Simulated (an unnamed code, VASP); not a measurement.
**Two plane-wave programs on PtSO**

```xyz
3
Lattice="3.3412 0.0000 0.0000 -1.6706 2.8935 0.0000 0.0000 0.0000 18.3910" Properties=species:S:1:pos:R:3 pbc="T T T"
Pt    0.0000    0.0000    9.1634
O     0.0000    1.9290   10.3910
S     0.0000    1.9290    8.0000
```

Alike in both runs: task single point; functional r2SCAN; k mesh 12 × 12 × 1; occupations fermi-dirac, width 0.02 eV; no spin polarisation.

|  | VASP | unnamed code |
| --- | --- | --- |
| version | VASP 6.6.1 | unnamed code |
| potentials or method | VASP PAW PBE potentials, release 64 (Pt, O, S) | PAW with the unnamed code's default frozen-core files, scalar-relativistic |
| plane-wave cutoff (eV) | 580 | 500 |
| valence electrons in the cell | 22 | 30 |

The unnamed code gave:

| Quantity | Value |
| --- | --- |
| rms of the force components (eV/Å) | 0.002 |

Q: Estimate VASP's values.

A: rms of the force components (eV/Å): 0.019.

VASP's potentials were made for PBE, not for r2SCAN. Atom by atom the forces differ by 0.018 eV/Å (rms over components). VASP's potentials hold 22 valence electrons a cell and the unnamed code's 30, so a difference there can come from the potentials and not from the codes. The unnamed code's warnings: xc potential rough in thin density.

Neither program's run includes spin-orbit coupling.

How long it took:

|  | VASP | unnamed code |
| --- | --- | --- |
| wall time | not given | 36 s |
| run on | 1 core | 1 thread |
| processor | AMD EPYC 7R13 (Zen 3) | Arm Neoverse V1 |
| launch command | `mpirun -np 1 vasp_std > vasp.out` | `dft run input.yaml --threads 1 --pin off --max-ram 3584MiB --backend cpu --events-out ev --progress --plain --runs-dir out` |

Each run was timed once on a host shared with other jobs, which can slow it. A run may also have computed things that aren't shown. The unnamed code was a development build.
